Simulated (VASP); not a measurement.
# MgO (rocksalt type) (Fm-3m) in VASP: settings compared

The runs below take MgO (rocksalt type) through electric field gradients, with PBEsol, r2SCAN.

Program: VASP 6.6.1. These are calculated values, not measurements. Logs are shortened: lines on timing, memory, paths and dates and some standing lists are left out, and cuts for length are marked.

**1. The cell of the first run**

The structure is cubic, space group Fm-3m (No. 225). Conventional cell: a = 4.254 Å, b = 4.254 Å, c = 4.254 Å, α = 90.00°, β = 90.00°, γ = 90.00°. Mg (site symmetry m-3m) has 6 O at 2.13 Å within 2.8 Å. O (site symmetry m-3m) has 6 Mg at 2.13 Å within 2.8 Å.

**2. Electric field gradients, PBEsol**

Contents of INCAR:

```
  PREC = Accurate
  ENCUT = 520
  EDIFF = 1E-8
  ISMEAR = -1
  SIGMA = 0.05
  LREAL = F
  LASPH = T
  NELM = 120
  ALGO = Normal
  ISIF = 2
  LWAVE = F
  LCHARG = F
  GGA = PS
  LEFG = T
  NBANDS = 11
  GGA_COMPAT = F
```

Contents of KPOINTS:

```
regular mesh
0
Gamma
  16 16 16
```

Contents of POSCAR:

```
MgO
1.0
    0.0000000000      2.1269184909      2.1269184909
    2.1269184909      0.0000000000      2.1269184909
    2.1269184909      2.1269184909      0.0000000000
Mg O
1 1
Direct
    0.0000000000      0.0000000000      0.0000000000
    0.5000000000      0.5000000000      0.5000000000
```

Potentials or basis: VASP PAW PBE potentials, release 64 (Mg, O).

Launch:

```sh
cat potpaw_PBE.64/Mg/POTCAR potpaw_PBE.64/O/POTCAR > POTCAR
mpirun -np 1 vasp_std > vasp.out
```

OUTCAR:

```text
PREC = Accurate
   ENCUT = 520
   EDIFF = 1E-8
   ISMEAR = -1
   LREAL = F
   LASPH = T
   NELM = 120
   ISIF = 2
   GGA = PS

 ion  position               nearest neighbor table
   1  0.000  0.000  0.000-   2 2.13   2 2.13   2 2.13   2 2.13   2 2.13   2 2.13
   2  0.500  0.500  0.500-   1 2.13   1 2.13   1 2.13   1 2.13   1 2.13   1 2.13

  LATTYP: Found a face centered cubic cell.
 ALAT       =     4.2538369818

  Lattice vectors:

 A1 = (   0.0000000000,   2.1269184909,   2.1269184909)
 A2 = (   2.1269184909,   0.0000000000,   2.1269184909)
 A3 = (   2.1269184909,   2.1269184909,   0.0000000000)

Analysis of symmetry for initial positions (statically):
=====================================================================
 Subroutine PRICEL returns:
 Original cell was already a primitive cell.

 Routine SETGRP: Setting up the symmetry group for a
 face centered cubic supercell.

 Subroutine GETGRP returns: Found 48 space group operations
 (whereof 48 operations were pure point group operations)
 out of a pool of 48 trial point group operations.

The static configuration has the point symmetry O_h .

Analysis of symmetry for dynamics (positions and initial velocities):
=====================================================================
 Subroutine PRICEL returns:
 Original cell was already a primitive cell.

 Routine SETGRP: Setting up the symmetry group for a
 face centered cubic supercell.

 Subroutine GETGRP returns: Found 48 space group operations
 (whereof 48 operations were pure point group operations)
 out of a pool of 48 trial point group operations.

The dynamic configuration has the point symmetry O_h .

 Subroutine INISYM returns: Found 48 space group operations
 (whereof 48 operations are pure point group operations),
 and found     1 'primitive' translations

----------------------------------------------------------------------------------------

                                     Primitive cell

  volume of cell :      19.2434

  direct lattice vectors                    reciprocal lattice vectors
     0.000000000  2.126918491  2.126918491    -0.235081881  0.235081881  0.235081881
     2.126918491  0.000000000  2.126918491     0.235081881 -0.235081881  0.235081881
     2.126918491  2.126918491  0.000000000     0.235081881  0.235081881 -0.235081881
[... 132 lines left out ...]

 val. band max:        2.8485795398   @ k =   0.0000   0.0000   0.0000
 cond. band min:       7.2025527449   @ k =   0.0000   0.0000   0.0000
 fundamental gap:      4.3539732051
 Fermi energy:         3.8855172756

 k-point     1 :       0.0000    0.0000    0.0000
  band No.  band energies     occupation
      1     -14.2063      2.00000
      2       2.8486      2.00000
      3       2.8486      2.00000
      4       2.8486      2.00000
      5       7.2026      0.00000
      6      18.3162      0.00000
      7      18.3162      0.00000
      8      18.3162      0.00000
      9      22.0818      0.00000
     10      23.9308      0.00000
     11      23.9308      0.00000
[... 309 lines left out ...]
 k-point    24 :      -0.0625    0.0625    0.0000
  band No.  band energies     occupation
      1     -14.0999      2.00000
      2       2.1969      2.00000
      3       2.7230      2.00000
      4       2.8044      2.00000
      5       7.8701      0.00000
      6      17.0181      0.00000
      7      18.5306      0.00000
      8      18.5730      0.00000
      9      22.7315      0.00000
     10      23.5379      0.00000
     11      23.8218      0.00000

 [... further k-points ...]

------------------------ aborting loop because EDIFF is reached ----------------------------------------

  FORCE on cell =-STRESS in cart. coord.  units (eV):
  Direction    XX          YY          ZZ          XY          YZ          ZX
  --------------------------------------------------------------------------------------
  -------------------------------------------------------------------------------------
  Total       -0.5667299     -0.5667299     -0.5667299      0.0000000      0.0000000     -0.0000000
  in kB      -47.1850227    -47.1850227    -47.1850227      0.0000000      0.0000000     -0.0000000
  external PRESSURE =     -47.1850227 kB  Pullay stress =       0.0000000 kB

 VOLUME and BASIS-vectors are now :
 -----------------------------------------------------------------------------
  energy-cutoff  :      520.00
  volume of cell :       19.24
      direct lattice vectors                 reciprocal lattice vectors
     0.000000000  2.126918491  2.126918491    -0.235081881  0.235081881  0.235081881
     2.126918491  0.000000000  2.126918491     0.235081881 -0.235081881  0.235081881
     2.126918491  2.126918491  0.000000000     0.235081881  0.235081881 -0.235081881

 POSITION                                       TOTAL-FORCE (eV/Angst)
 -----------------------------------------------------------------------------------
      0.00000      0.00000      0.00000        -0.000000     -0.000000      0.000000
      2.12692      2.12692      2.12692         0.000000      0.000000     -0.000000
 -----------------------------------------------------------------------------------
    total drift:                               -0.000000     -0.000000      0.000000

  FREE ENERGIE OF THE ION-ELECTRON SYSTEM (eV)
  ---------------------------------------------------
  free  energy   TOTEN  =       -12.5042713852 eV

  energy  without entropy=      -12.5042713852  energy(sigma->0) =      -12.50427139

 Electric field gradients (V/A^2)
---------------------------------------------------------------------
 ion       V_xx      V_yy      V_zz      V_xy      V_xz      V_yz
---------------------------------------------------------------------
   1      -0.000    -0.000    -0.000     0.000     0.000     0.000
   2      -0.000     0.000     0.000    -0.002    -0.002    -0.002
---------------------------------------------------------------------

 Electric field gradients after diagonalization (V/A^2)
 (convention: |V_zz| > |V_xx| > |V_yy|)
----------------------------------------------------------------------
 ion       V_xx      V_yy      V_zz     asymmetry (V_yy - V_xx)/ V_zz
----------------------------------------------------------------------
   1      -0.000    -0.000     0.000       0.000
   2       0.002     0.002    -0.005       0.000
----------------------------------------------------------------------

           NMR quadrupolar parameters

 Cq : quadrupolar parameter    Cq=e*Q*V_zz/h
 eta: asymmetry parameters     (V_yy - V_xx)/ V_zz
 Q  : nuclear electric quadrupole moment in mb (millibarn)
----------------------------------------------------------------------
 ion       Cq(MHz)       eta       Q (mb)
----------------------------------------------------------------------
   1       0.000       0.000       1.000
   2      -0.000       0.000       1.000
----------------------------------------------------------------------
```

OSZICAR:

```text
N       E                     dE             d eps       ncg     rms          rms(c)
DAV:   1     0.118557804951E+02    0.11856E+02   -0.45240E+03  3662   0.640E+02
DAV:   2    -0.133476289570E+02   -0.25203E+02   -0.24633E+02  3632   0.133E+02
DAV:   3    -0.138836080810E+02   -0.53598E+00   -0.53557E+00  3887   0.166E+01
DAV:   4    -0.138848874623E+02   -0.12794E-02   -0.12794E-02  3481   0.929E-01
DAV:   5    -0.138848917886E+02   -0.43263E-05   -0.43263E-05  3766   0.526E-02    0.664E+00
DAV:   6    -0.125426713644E+02    0.13422E+01   -0.78224E+00  3304   0.150E+01    0.224E+00
DAV:   7    -0.125183869846E+02    0.24284E-01   -0.56197E-02  3520   0.211E+00    0.131E+00
DAV:   8    -0.125046827239E+02    0.13704E-01   -0.25795E-02  3361   0.180E+00    0.232E-01
DAV:   9    -0.125043667269E+02    0.31600E-03   -0.38223E-04  3670   0.138E-01    0.145E-01
DAV:  10    -0.125042694209E+02    0.97306E-04   -0.46642E-04  3589   0.162E-01    0.523E-03
DAV:  11    -0.125042709108E+02   -0.14900E-05   -0.51060E-06  3541   0.154E-02    0.347E-03
DAV:  12    -0.125042713664E+02   -0.45561E-06   -0.10642E-07  3664   0.325E-03    0.801E-04
DAV:  13    -0.125042713959E+02   -0.29478E-07   -0.40135E-08  3322   0.138E-03    0.675E-05
DAV:  14    -0.125042713858E+02    0.10082E-07   -0.63056E-10  1820   0.195E-04    0.372E-05
DAV:  15    -0.125042713852E+02    0.59521E-09   -0.11608E-10  1757   0.602E-05
   1 F= -.12504271E+02 E0= -.12504271E+02  d E =-.188909E-10
```

Run time: 70 s. Hardware: 1 thread of Intel Xeon 8259CL, shared host; peak memory 0.13 GiB.

What came out:

```yaml
Free_energy: -12.5043 eV
Pressure: -4.7 GPa
Band_gap_on_the_k_mesh: 4.35 eV
Largest_electric_field_gradient_by_atom: under 0.05 V/Å² on every atom
```

Levels at points of the mesh, in eV from the valence-band top:
| k point | band 1 | band 2 | band 3 | band 4 | band 5 | band 6 | band 7 | band 8 |
| --- | --- | --- | --- | --- | --- | --- | --- | --- |
| (0.00, 0.00, 0.00) | -17.05 | 0.00 | 0.00 | 0.00 | 4.35 | 15.47 | 15.47 | 15.47 |
| (0.50, 0.00, 0.00) | -15.81 | -4.55 | -0.63 | -0.63 | 7.56 | 12.17 | 15.88 | 15.88 |
| (0.50, 0.50, 0.00) | -15.56 | -4.02 | -1.33 | -1.33 | 8.89 | 9.56 | 12.66 | 18.40 |

Caveat: the cell stands under tension; the PAW data sets were made with another functional, which shifts forces and pressure a little. A k mesh can miss the band edges.

**3. Electric field gradients, r2SCAN**

POSCAR is that of step 2.

Contents of INCAR.step1:

```
SYSTEM = MgO
PREC = Accurate
ENCUT = 580
ISMEAR = -1
SIGMA = 0.05
LREAL = .False.
LASPH = .True.
NELM = 120
NBANDS = 11
GGA = PE
ALGO = Normal
EDIFF = 1E-5
LWAVE = .True.
LCHARG = .False.
GGA_COMPAT = .False.
```

Contents of INCAR.step2:

```
SYSTEM = MgO
PREC = Accurate
ENCUT = 580
EDIFF = 1E-8
ISMEAR = -1
SIGMA = 0.05
LREAL = .False.
LASPH = .True.
NELM = 120
ALGO = Normal
ISIF = 2
LWAVE = .False.
LCHARG = .False.
METAGGA = R2SCAN
LMIXTAU = .True.
LEFG = .True.
NBANDS = 11
ISTART = 1
GGA_COMPAT = .False.
```

Contents of KPOINTS:

```
regular mesh
0
Gamma
  16 16 16
  0 0 0
```

Potentials or basis: VASP PAW PBE potentials, release 64 (Mg, O).

Launch:

```sh
cat potpaw_PBE.64/Mg/POTCAR potpaw_PBE.64/O/POTCAR > POTCAR
cp INCAR.step1 INCAR
mpirun -np 1 vasp_std > vasp.out
cp INCAR.step2 INCAR
mpirun -np 1 vasp_std > vasp.out
```

OUTCAR:

```text
SYSTEM = MgO
   PREC = Accurate
   ENCUT = 580
   EDIFF = 1E-8
   ISMEAR = -1
   LREAL = .False.
   LASPH = .True.
   NELM = 120
   ISIF = 2
   METAGGA = R2SCAN
   ISTART = 1

 ion  position               nearest neighbor table
   1  0.000  0.000  0.000-   2 2.13   2 2.13   2 2.13   2 2.13   2 2.13   2 2.13
   2  0.500  0.500  0.500-   1 2.13   1 2.13   1 2.13   1 2.13   1 2.13   1 2.13

  LATTYP: Found a face centered cubic cell.
 ALAT       =     4.2538369818

  Lattice vectors:

 A1 = (   0.0000000000,   2.1269184909,   2.1269184909)
 A2 = (   2.1269184909,   0.0000000000,   2.1269184909)
 A3 = (   2.1269184909,   2.1269184909,   0.0000000000)

Analysis of symmetry for initial positions (statically):
=====================================================================
 Subroutine PRICEL returns:
 Original cell was already a primitive cell.

 Routine SETGRP: Setting up the symmetry group for a
 face centered cubic supercell.

[... 524 lines left out ...]
      direct lattice vectors                 reciprocal lattice vectors
     0.000000000  2.126918491  2.126918491    -0.235081881  0.235081881  0.235081881
     2.126918491  0.000000000  2.126918491     0.235081881 -0.235081881  0.235081881
     2.126918491  2.126918491  0.000000000     0.235081881  0.235081881 -0.235081881

 POSITION                                       TOTAL-FORCE (eV/Angst)
 -----------------------------------------------------------------------------------
      0.00000      0.00000      0.00000        -0.000000     -0.000000      0.000000
      2.12692      2.12692      2.12692         0.000000      0.000000      0.000000
 -----------------------------------------------------------------------------------
    total drift:                               -0.000000     -0.000000      0.000000

  FREE ENERGIE OF THE ION-ELECTRON SYSTEM (eV)
  ---------------------------------------------------
  free  energy   TOTEN  =       -16.1484131427 eV

  energy  without entropy=      -16.1484131426  energy(sigma->0) =      -16.14841314

 Electric field gradients (V/A^2)
---------------------------------------------------------------------
 ion       V_xx      V_yy      V_zz      V_xy      V_xz      V_yz
---------------------------------------------------------------------
   1      -0.000    -0.000    -0.000     0.000     0.000     0.000
   2      -0.000    -0.000    -0.000    -0.002    -0.002    -0.002
---------------------------------------------------------------------

 Electric field gradients after diagonalization (V/A^2)
 (convention: |V_zz| > |V_xx| > |V_yy|)
----------------------------------------------------------------------
 ion       V_xx      V_yy      V_zz     asymmetry (V_yy - V_xx)/ V_zz
----------------------------------------------------------------------
   1      -0.000    -0.000     0.000       0.000
   2       0.002     0.002    -0.005       0.000
----------------------------------------------------------------------

           NMR quadrupolar parameters

 Cq : quadrupolar parameter    Cq=e*Q*V_zz/h
 eta: asymmetry parameters     (V_yy - V_xx)/ V_zz
 Q  : nuclear electric quadrupole moment in mb (millibarn)
----------------------------------------------------------------------
 ion       Cq(MHz)       eta       Q (mb)
----------------------------------------------------------------------
   1       0.000       0.000       1.000
   2      -0.000       0.000       1.000
----------------------------------------------------------------------
```

OUTCAR.step1:

```text
SYSTEM = MgO
   PREC = Accurate
   ENCUT = 580
   ISMEAR = -1
   LREAL = .False.
   LASPH = .True.
[... 556 lines left out ...]
      0.00000      0.00000      0.00000        -0.000000     -0.000000     -0.000000
      2.12692      2.12692      2.12692         0.000000      0.000000      0.000000
 -----------------------------------------------------------------------------------
    total drift:                               -0.000000     -0.000000      0.000000

  FREE ENERGIE OF THE ION-ELECTRON SYSTEM (eV)
  ---------------------------------------------------
  free  energy   TOTEN  =       -11.9139509043 eV

  energy  without entropy=      -11.9139509043  energy(sigma->0) =      -11.91395090
```

Wall time 6.2 min (1 thread of Intel Xeon 8259CL, shared host); peak memory 0.14 GiB.

What came out:

| Item | Value |
| --- | --- |
| Free energy | -16.1484 eV |
| Pressure | -6.7 GPa |
| Band gap on the k mesh | 5.31 eV |
| Largest electric field gradient by atom | under 0.05 V/Å² on every atom |

Caveat: the cell stands under tension; the PAW data sets were made with another functional, which shifts forces and pressure a little.
